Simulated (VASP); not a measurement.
# TaS2 in VASP: single point with PBE+D4

Aim: the single point of TaS2 with PBE+D4.

Everything below comes from runs of VASP 6.6.1. Logs are shortened: lines on timing, memory, paths and dates and some standing lists are left out, and cuts for length are marked.

**1. The cell of the first run**

The cell holds a slab with vacuum, 3 atoms: a = 3.345 Å, b = 3.345 Å, c = 21.320 Å, α = 90.00°, β = 90.00°, γ = 120.00°.

**2. Single point, PBE+D4**

Input file INCAR:

```
SYSTEM = TaS2
PREC = Accurate
ENCUT = 400
EDIFF = 1E-6
ISMEAR = 0
SIGMA = 0.04
LREAL = .False.
LASPH = .True.
NELM = 120
ALGO = Normal
ISIF = 2
LWAVE = .False.
LCHARG = .True.
LDIPOL = .True.
IDIPOL = 3
DIPOL = 0.5 0.5 0.425
GGA = PE
IVDW = 13
LELF = .True.
LVHAR = .True.
LVACPOTAV = .True.
NBANDS = 18
GGA_COMPAT = .False.
NELMDL = -8
```

Input file KPOINTS:

```
Automatic mesh
0
Gamma
  12 12 1
  0 0 0
```

Input file POSCAR:

```
TaS2
1.0
    3.3449295394      0.0000000000      0.0000000000
   -1.6724647697      2.8967939550      0.0000000000
    0.0000000000      0.0000000000     21.3200000000
S Ta
2 1
Direct
    0.6666666667      0.3333333333      0.3521076039
    0.6666666667      0.3333333333      0.4980683951
    0.3333333333      0.6666666667      0.4250987984
```

Potentials or basis: VASP PAW PBE potentials, release 64 (S, Ta_pv).

Run with:

```sh
$ cat potpaw_PBE.64/S/POTCAR potpaw_PBE.64/Ta_pv/POTCAR > POTCAR
$ mpirun -np 1 vasp_std > vasp.out
```

OUTCAR:

```text
SYSTEM = TaS2
   PREC = Accurate
   ENCUT = 400
   EDIFF = 1E-6
   ISMEAR = 0
   LREAL = .False.
   LASPH = .True.
   NELM = 120
   ISIF = 2
   GGA = PE
   IVDW = 13
   NELMDL = -8

 ion  position               nearest neighbor table
   1  0.667  0.333  0.352-   3 2.48   3 2.48   3 2.48
   2  0.667  0.333  0.498-   3 2.48   3 2.48   3 2.48
   3  0.333  0.667  0.425-   2 2.48   2 2.48   2 2.48   1 2.48   1 2.48   1 2.48

  LATTYP: Found a hexagonal cell.
 ALAT       =     3.3449295394
 C/A-ratio  =     6.3738263389

  Lattice vectors:

 A1 = (   3.3449295394,   0.0000000000,   0.0000000000)
 A2 = (  -1.6724647697,   2.8967939550,   0.0000000000)
 A3 = (   0.0000000000,   0.0000000000,  21.3200000000)

Analysis of symmetry for initial positions (statically):
=====================================================================
 Subroutine PRICEL returns:
 Original cell was already a primitive cell.

 Routine SETGRP: Setting up the symmetry group for a
 hexagonal supercell.

 Subroutine GETGRP returns: Found  6 space group operations
 (whereof  6 operations were pure point group operations)
 out of a pool of 24 trial point group operations.

The static configuration has the point symmetry C_3v.

Analysis of symmetry for dynamics (positions and initial velocities):
=====================================================================
 Subroutine PRICEL returns:
 Original cell was already a primitive cell.

 Routine SETGRP: Setting up the symmetry group for a
 hexagonal supercell.

 Subroutine GETGRP returns: Found  6 space group operations
 (whereof  6 operations were pure point group operations)
 out of a pool of 24 trial point group operations.

The dynamic configuration has the point symmetry C_3v.

 Subroutine INISYM returns: Found  6 space group operations
 (whereof  6 operations are pure point group operations),
 and found     1 'primitive' translations

----------------------------------------------------------------------------------------

                                     Primitive cell

  volume of cell :     206.5817

  direct lattice vectors                    reciprocal lattice vectors
     3.344929539  0.000000000  0.000000000     0.298959960  0.172604613  0.000000000
    -1.672464770  2.896793955  0.000000000     0.000000000  0.345209226  0.000000000
     0.000000000  0.000000000 21.320000000     0.000000000  0.000000000  0.046904315

  length of vectors
     3.344929539  3.344929539 21.320000000     0.345209226  0.345209226  0.046904315

  position of ions in fractional coordinates (direct lattice)
     0.666666667  0.333333333  0.352107604
     0.666666667  0.333333333  0.498068395
     0.333333333  0.666666667  0.425098798

  ion indices of the primitive-cell ions
   primitive index   ion index
                 1           1
                 2           2
                 3           3

----------------------------------------------------------------------------------------

 KPOINTS: Automatic mesh

Automatic generation of k-mesh.
 Grid dimensions read from file:
 generate k-points for:   12   12    1

 Generating k-lattice:

  Cartesian coordinates                     Fractional coordinates (reciprocal lattice)
     0.024913330  0.014383718  0.000000000     0.083333333  0.000000000  0.000000000
     0.000000000  0.028767436  0.000000000     0.000000000  0.083333333  0.000000000
     0.000000000  0.000000000  0.046904315     0.000000000  0.000000000  1.000000000

  Length of vectors
     0.028767436  0.028767436  0.046904315

  Shift w.r.t. Gamma in fractional coordinates (k-lattice)
     0.000000000  0.000000000  0.000000000

 Subroutine IBZKPT returns following result:
 ===========================================

 Found     19 irreducible k-points:

 Following reciprocal coordinates:
            Coordinates               Weight
  0.000000  0.000000  0.000000      1.000000
  0.083333  0.000000  0.000000      6.000000
  0.166667  0.000000  0.000000      6.000000
  0.250000  0.000000  0.000000      6.000000
  0.333333  0.000000  0.000000      6.000000
  0.416667  0.000000  0.000000      6.000000
[... 11 lines left out ...]
  0.333333  0.250000  0.000000     12.000000
  0.333333  0.333333  0.000000      2.000000
   k-points           NKPTS =     19   k-points in BZ     NKDIM =     19   number of bands    NBANDS=     18
   number of dos      NEDOS =    301   number of ions     NIONS =      3
   total plane-waves  NPLWV =  80640
   dimension x,y,z NGX =    24 NGY =   24 NGZ =  140
   dimension x,y,z NGXF=    48 NGYF=   48 NGZF=  280
   ions per type =               2   1
   NGX,Y,Z   is equivalent  to a cutoff of  11.93, 11.93, 10.92 a.u.
   NGXF,Y,Z  is equivalent  to a cutoff of  23.86, 23.86, 21.83 a.u.
 SYSTEM =  TaS2
   PREC   = accura    normal or accurate (medium, high low for compatibility)
   ISTART =      0    job   : 0-new  1-cont  2-samecut
   ICHARG =      2    charge: 1-file 2-atom 10-const
   ISPIN  =      1    spin polarized calculation?
   LNONCOLLINEAR =      F non collinear calculations
   LSORBIT =      F    spin-orbit coupling
   LASPH  =      T    aspherical Exc in radial PAW
   ENCUT  =  400.0 eV  29.40 Ry    5.42 a.u.   5.45  5.45 34.77*2*pi/ulx,y,z
   NELM   =    120;   NELMIN=  2; NELMDL= -8     # of ELM steps
   EDIFF  = 0.1E-05   stopping-criterion for ELM
   LREAL  =      F    real-space projection
   EDIFFG = 0.1E-04   stopping-criterion for IOM
   NSW    =      0    number of steps for IOM
   IBRION =     -1    ionic relax: 0-MD 1-quasi-New 2-CG
   NFREE  =      0    steps in history (QN), initial steepest desc. (CG)
   ISIF   =      2    stress and relaxation
   ISYM   =      2    0-nonsym 1-usesym 2-fastsym
   POTIM  = 0.5000    time-step for ionic-motion
   TEBEG  =    0.0;   TEEND  =   0.0 temperature during run
   PSTRESS=    0.0 pullay stress
   NELECT =      23.0000    total number of electrons
   NUPDOWN=      -1.0000    fix difference up-down
   EMIN   =  10.00;   EMAX   =-10.00  energy-range for DOS
   EFERMI =   0.00;   METHOD = LEGACY
   ISMEAR =     0;   SIGMA  =   0.04  broadening in eV -4-tet -1-fermi 0-gaus
   EFERMI_NEDOS =   21; number of points for ismear=-14 and -15
   IALGO  =     38    algorithm
   IMIX   =      4    mixing-type and parameters
     AMIX     =   0.40;   BMIX     =  1.00
     AMIX_MAG =   1.60;   BMIX_MAG =  1.00
  volume/ion in A,a.u.               =      68.86       464.69
  Fermi-wavevector in a.u.,A,eV,Ry     =   0.787566  1.488284  8.439148  0.620260
  Thomas-Fermi vector in A             =   1.892332
   LORBIT       =      0    0 simple, 1 ext, 2 COOP (PROOUT), +10 PAW based schemes
   GGA     = PE    functional components
   LHFCALC =     F    Hartree Fock is set to
   AEXX    =    0.0000 exact exchange contribution
   IVDW    =    13    specifies the selected vdW correction
   LEPSILON=     F    determine dielectric tensor
   LRPA    =     F    only Hartree local field effects (RPA)
 non-spin polarized calculation
 Gauss-broadening in eV      SIGMA  =   0.04
  energy-cutoff  :      400.00
  volume of cell :      206.58
 maximum number of plane-waves:      3817
 NGX is ok and might be reduce to    24
   NGX = 11   NGY = 11   NGZ = 69

 dipolmoment           0.000000      0.000000      0.000016 electrons x Angstroem

 number of electron      22.9999994 magnetization

 dipolmoment           0.000000      0.000000     -0.000058 electrons x Angstroem

 Free energy of the ion-electron system (eV)
  ---------------------------------------------------
  ext. energy  EPLUGINS =         0.00000000
  ---------------------------------------------------
  free energy    TOTEN  =       -23.21608115 eV

  energy without entropy =      -23.21408912  energy(sigma->0) =      -23.21508513

 E-fermi :  -2.9221     XC(G=0):  -3.4333

 val. band max:       -2.9760400981   @ k =   0.1667   0.1667   0.0000
 cond. band min:      -2.8967703618   @ k =   0.3333   0.1667   0.0000
 fundamental gap:      0.0792697363
 Fermi energy:        -2.9221410779

 k-point     1 :       0.0000    0.0000    0.0000
  band No.  band energies     occupation
      1     -37.5002      2.00000
      2     -37.3983      2.00000
      3     -37.3983      2.00000
      4     -16.9358      2.00000
      5     -15.3661      2.00000
      6      -8.4803      2.00000
[... 10 lines left out ...]
     17       1.6410      0.00000
     18       2.7157      0.00000

 k-point     2 :       0.0833    0.0000    0.0000
  band No.  band energies     occupation
      1     -37.4966      2.00000
      2     -37.4180      2.00000
      3     -37.4028      2.00000
      4     -16.8398      2.00000
      5     -15.3380      2.00000
      6      -8.3635      2.00000
[... 10 lines left out ...]
     17       2.0826      0.00000
     18       2.8427      0.00000

 k-point     3 :       0.1667    0.0000    0.0000
  band No.  band energies     occupation
      1     -37.4865      2.00000
      2     -37.4713      2.00000
      3     -37.4151      2.00000
      4     -16.5687      2.00000
      5     -15.2586      2.00000
      6      -8.0463      2.00000
[... 10 lines left out ...]
     17       2.8827      0.00000
     18       3.2042      0.00000

 k-point     4 :       0.2500    0.0000    0.0000
  band No.  band energies     occupation
      1     -37.5431      2.00000
      2     -37.4728      2.00000
      3     -37.4319      2.00000
      4     -16.1729      2.00000
      5     -15.1434      2.00000
      6      -7.7189      2.00000
[... 10 lines left out ...]
     17       3.4782      0.00000
     18       3.7606      0.00000

 k-point     5 :       0.3333    0.0000    0.0000
  band No.  band energies     occupation
      1     -37.6140      2.00000
      2     -37.4591      2.00000
      3     -37.4485      2.00000
      4     -15.7380      2.00000
      5     -15.0193      2.00000
      6      -8.0305      2.00000
[... 10 lines left out ...]
     17       3.7255      0.00000
     18       4.4220      0.00000

 k-point     6 :       0.4167    0.0000    0.0000
  band No.  band energies     occupation
      1     -37.6652      2.00000
      2     -37.4607      2.00000
      3     -37.4490      2.00000
      4     -15.3854      2.00000
      5     -14.9216      2.00000
      6      -8.4716      2.00000
[... 10 lines left out ...]
     17       2.9438      0.00000
     18       4.7742      0.00000

 k-point     7 :       0.5000    0.0000    0.0000
  band No.  band energies     occupation
      1     -37.6838      2.00000
      2     -37.4651      2.00000
      3     -37.4453      2.00000
      4     -15.2468      2.00000
      5     -14.8842      2.00000
      6      -8.6422      2.00000
[... 10 lines left out ...]
     17       2.4317      0.00000
     18       5.0182      0.00000

 k-point     8 :       0.0833    0.0833    0.0000
  band No.  band energies     occupation
      1     -37.4897      2.00000
      2     -37.4534      2.00000
      3     -37.4122      2.00000
      4     -16.6562      2.00000
      5     -15.2841      2.00000
      6      -8.1437      2.00000
[... 10 lines left out ...]
     17       2.7007      0.00000
     18       3.0871      0.00000
[... 124 lines left out ...]
     17       4.3005      0.00000
     18       4.7415      0.00000

 k-point    15 :       0.3333    0.1667    0.0000
  band No.  band energies     occupation
      1     -37.6483      2.00000
      2     -37.5019      2.00000
      3     -37.4453      2.00000
      4     -15.2599      2.00000
      5     -14.8713      2.00000
      6      -8.1660      2.00000
[... 10 lines left out ...]
     17       3.5861      0.00000
     18       5.2690      0.00000

 k-point    16 :       0.4167    0.1667    0.0000
  band No.  band energies     occupation
      1     -37.6607      2.00000
      2     -37.5096      2.00000
      3     -37.4421      2.00000
      4     -15.1389      2.00000
      5     -14.8356      2.00000
      6      -8.2695      2.00000
[... 10 lines left out ...]
     17       3.1131      0.00000
     18       5.6807      0.00000

 k-point    17 :       0.2500    0.2500    0.0000
  band No.  band energies     occupation
      1     -37.6316      2.00000
      2     -37.5191      2.00000
      3     -37.4453      2.00000
      4     -15.2642      2.00000
      5     -14.8670      2.00000
      6      -7.9383      2.00000
[... 10 lines left out ...]
     17       4.1690      0.00000
     18       5.1357      0.00000

 k-point    18 :       0.3333    0.2500    0.0000
  band No.  band energies     occupation
      1     -37.6353      2.00000
      2     -37.5474      2.00000
      3     -37.4403      2.00000
      4     -15.0765      2.00000
      5     -14.8062      2.00000
      6      -7.8899      2.00000
[... 10 lines left out ...]
     17       3.7701      0.00000
     18       4.9382      0.00000

 k-point    19 :       0.3333    0.3333    0.0000
  band No.  band energies     occupation
      1     -37.6144      2.00000
      2     -37.5802      2.00000
      3     -37.4385      2.00000
      4     -15.0084      2.00000
      5     -14.7806      2.00000
      6      -7.8588      2.00000
[... 10 lines left out ...]
     17       4.1309      0.00000
     18       4.2543      0.00000

------------------------ aborting loop because EDIFF is reached ----------------------------------------

  DFT-D4 for vdW energy calculation

  Edisp (eV):   -0.71279

  FORCE on cell =-STRESS in cart. coord.  units (eV):
  Direction    XX          YY          ZZ          XY          YZ          ZX
  --------------------------------------------------------------------------------------
  -------------------------------------------------------------------------------------
  Total      -0.78844    -0.78844     0.02168     0.00000    -0.00000     0.00000
  in kB      -6.11485    -6.11485     0.16818     0.00000    -0.00000     0.00000
  external pressure =       -4.02 kB  Pullay stress =        0.00 kB

 VOLUME and BASIS-vectors are now :
 -----------------------------------------------------------------------------
  energy-cutoff  :      400.00
  volume of cell :      206.58
      direct lattice vectors                 reciprocal lattice vectors
     3.344929539  0.000000000  0.000000000     0.298959960  0.172604613  0.000000000
    -1.672464770  2.896793955  0.000000000     0.000000000  0.345209226  0.000000000
     0.000000000  0.000000000 21.320000000     0.000000000  0.000000000  0.046904315

 POSITION                                       TOTAL-FORCE (eV/Angst)
 -----------------------------------------------------------------------------------
      1.67246      0.96560      7.50693         0.000000     -0.000000     -0.009269
      1.67246      0.96560     10.61882         0.000000      0.000000      0.014481
     -0.00000      1.93120      9.06311        -0.000000     -0.000000     -0.005212
 -----------------------------------------------------------------------------------
    total drift:                               -0.000000      0.000000      0.000111

  FREE ENERGIE OF THE ION-ELECTRON SYSTEM (eV)
  ---------------------------------------------------
  free  energy   TOTEN  =       -23.9288701246 eV

  energy  without entropy=      -23.9268780932  energy(sigma->0) =      -23.92787411

 vacuum level on the upper side and lower side of the slab         2.986         2.987
```

Wall time 1.8 min (1 thread of Intel Xeon 8481C, shared host); peak memory 0.27 GiB.

What came out:

* Free energy: -23.9289 eV
* Largest force: 0.014 eV/Å
* Band gap on the k mesh: zero (an odd number of electrons rules out a gap without spin polarisation)
* Dispersion energy per atom: -0.238 eV

Forces on the atoms (eV/Å):
```
S    0.000  0.000 -0.009
S    0.000  0.000  0.014
Ta   0.000  0.000 -0.005
```

Caveat: spin-orbit coupling is left out, which moves the levels of the heavy elements; an odd number of electrons without spin polarisation forces a metal; a magnetic or distorted state may lie lower.

The gap in the log of VASP goes by the Fermi energy; the results here count the filled bands.